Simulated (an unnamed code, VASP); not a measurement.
## Two plane-wave programs on Zn36H6C3O37

```xyz
82
Lattice="9.7500 0.0000 0.0000 0.0000 10.4140 0.0000 0.0000 0.0000 22.0674" Properties=species:S:1:pos:R:3 pbc="T T T"
Zn    1.6250    0.0000    2.5000
Zn    0.0000    2.6035    3.4382
Zn   -0.0039    0.0156    5.3598
Zn    1.6199    2.6315    6.2154
Zn    1.6315    0.0026    8.2527
Zn    0.0037    2.8344    8.7773
Zn    1.6250    5.2070    2.5000
Zn    0.0000    7.8105    3.4382
Zn   -0.0086    5.2456    5.3550
Zn    1.6529    7.8485    6.2720
Zn    1.6344    5.2547    8.2020
Zn    0.0107    8.0329    8.7638
Zn    4.8750    0.0000    2.5000
Zn    3.2500    2.6035    3.4382
Zn    3.2507    0.0210    5.3582
Zn    4.8790    2.6395    6.2242
Zn    4.8676   -0.0014    8.2539
Zn    3.2493    2.7929    8.7531
Zn    4.8750    5.2070    2.5000
Zn    3.2500    7.8105    3.4382
Zn    3.2595    5.2335    5.3550
Zn    4.8556    7.8488    6.2538
Zn    4.8624    5.2673    8.2779
Zn    3.2646    7.9907    9.1035
Zn    8.1250    0.0000    2.5000
Zn    6.5000    2.6035    3.4382
Zn    6.5031    0.0205    5.3596
Zn    8.1240    2.6450    6.2296
Zn    8.1223    0.0296    8.2716
Zn    6.4902    2.8345    8.7843
Zn    8.1250    5.2070    2.5000
Zn    6.5000    7.8105    3.4382
Zn    6.4976    5.2374    5.3673
Zn    8.1220    7.8441    6.2298
Zn    8.1200    5.2384    8.2895
Zn    6.4785    8.0241    8.7884
O     1.6250    1.9630    2.5000
O     0.0000    4.5665    3.4382
O    -0.0080    1.9939    5.3545
O     1.6225    4.6129    6.2702
O     1.6111    1.9962    8.1517
O     0.0236    4.6647    9.1424
O     1.6250    7.1700    2.5000
O     0.0000    9.7735    3.4382
O     0.0139    7.2160    5.3720
O     1.6234    9.8270    6.2771
O     1.6610    7.2307    8.1998
O    -0.0007    9.8601    9.1279
O     4.8750    1.9630    2.5000
O     3.2500    4.5665    3.4382
O     3.2517    1.9986    5.3563
O     4.8748    4.6169    6.3031
O     4.8842    1.9927    8.1580
O     3.2300    4.6191    9.1206
O     4.8750    7.1700    2.5000
O     3.2500    9.7735    3.4382
O     3.2477    7.2008    5.3495
O     4.8771    9.8289    6.2745
O     4.8506    7.2337    8.1570
O     3.2469    9.8778    9.1161
O     8.1250    1.9630    2.5000
O     6.5000    4.5665    3.4382
O     6.5042    1.9982    5.3561
O     8.1259    4.6240    6.3066
O     8.1231    2.0170    8.1746
O     6.4865    4.6590    9.1583
O     8.1250    7.1700    2.5000
O     6.5000    9.7735    3.4382
O     6.4930    7.2085    5.3607
O     8.1242    9.8242    6.2935
O     8.1224    7.2129    8.1772
O     6.5001    9.8578    9.1262
O     3.7100    7.0100   10.8566
C     3.0753    6.1284   11.4560
C     1.5871    6.1665   11.5789
C     3.8280    5.0382   12.1554
H     1.2682    5.8205   12.5710
H     1.1264    5.4813   10.8391
H     1.2127    7.1813   11.3970
H     4.8131    4.9056   11.6961
H     3.9549    5.3275   13.2118
H     3.2604    4.1005   12.1387
```

Alike in both runs: task single point; functional PBE; dispersion D3(BJ); k mesh 1 × 1 × 1; occupations gaussian, width 0.03 eV; no spin polarisation.

```csv
,VASP,unnamed code
version,VASP 6.6.1,unnamed code
potentials or method,"VASP PAW PBE potentials, release 64 (Zn, O, C, H), cutoff 520 eV","scalar-relativistic, plane waves, PAW"
valence electrons in the cell,672,672
```

The unnamed code gave:

* rms of the force components (eV/Å): 0.329

Task: Which values does VASP return?

Result: rms of the force components (eV/Å): 0.323.

Noted on VASP's run: the standard files for N, O and F lose accuracy on very short bonds.

How long it took:

- unnamed code: 22 s of wall time on 8 threads of an Intel Xeon Platinum 8259CL (Skylake/Cascade Lake), started by `dft run input.yaml --threads 8 --pin off --max-ram 15360MiB --backend cpu --events-out ev --progress --plain --runs-dir out`.

Each time is that of a single run on a host shared with other jobs, which can slow it. A run may also have computed things that aren't shown. The unnamed code was a development build. These times show the scale of the cost.
